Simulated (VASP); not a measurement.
A run of VASP 6.6.1 is set up as follows.

POSCAR

```
PbS
1.0
    4.1439352940      0.0000000000      0.0000000000
    0.0000000000      4.1439352940      0.0000000000
    0.0000000000      0.0000000000      6.0508489400
Pb S
2 2
Direct
    0.0000000000      0.0000000000      0.0000000000
    0.5000000000      0.5000000000      0.5000000000
    0.5000000000      0.5000000000      0.0000000000
    0.0000000000      0.0000000000      0.5000000000
```

File INCAR.step1:

```
SYSTEM = PbS
ALGO = Normal
EDIFF = 1E-5
ENCUT = 550
GGA = PE
GGA_COMPAT = .False.
ISMEAR = 0
LASPH = .True.
LCHARG = .False.
LREAL = .False.
LWAVE = .True.
NBANDS = 28
NELM = 120
PREC = Accurate
SIGMA = 0.02
```

The input INCAR.step2:

```
SYSTEM = PbS
ALGO = Normal
EDIFF = 1E-6
ENCUT = 550
GGA_COMPAT = .False.
ISIF = 2
ISMEAR = 0
ISTART = 1
LASPH = .True.
LCHARG = .False.
LMIXTAU = .True.
LREAL = .False.
LWAVE = .False.
METAGGA = R2SCAN
NBANDS = 28
NELM = 120
PREC = Accurate
SIGMA = 0.02
```

KPOINTS

```
k-points
0
Gamma
  8 8 6
  0 0 0
```

Potentials or basis: VASP PAW PBE potentials, release 64 (Pb_d, S).

Command:

```bash
$ cat potpaw_PBE.64/Pb_d/POTCAR potpaw_PBE.64/S/POTCAR > POTCAR
$ cp INCAR.step1 INCAR
$ mpirun -np 1 vasp_std > vasp.out
$ cp INCAR.step2 INCAR
$ mpirun -np 1 vasp_std > vasp.out
```

Q: Predict the pressure.

A: 1.7 GPa.

Q: What does it give for the band gap on the k mesh?

A: 0.57 eV.

Stress tensor (GPa, compression positive):
```
 3.12  0.00  0.00
 0.00  3.12  0.00
 0.00  0.00 -1.01
```

Caveat: the PAW data sets were made with another functional, which shifts forces and pressure a little; spin-orbit coupling is left out, which moves the levels of the heavy elements. A k mesh can miss the band edges.

The r2SCAN single point behind this (4 atoms in its input) needed 12 min (wall time) on one MPI rank of virtual AMD Turin. The host was shared with other jobs, which can slow a run.
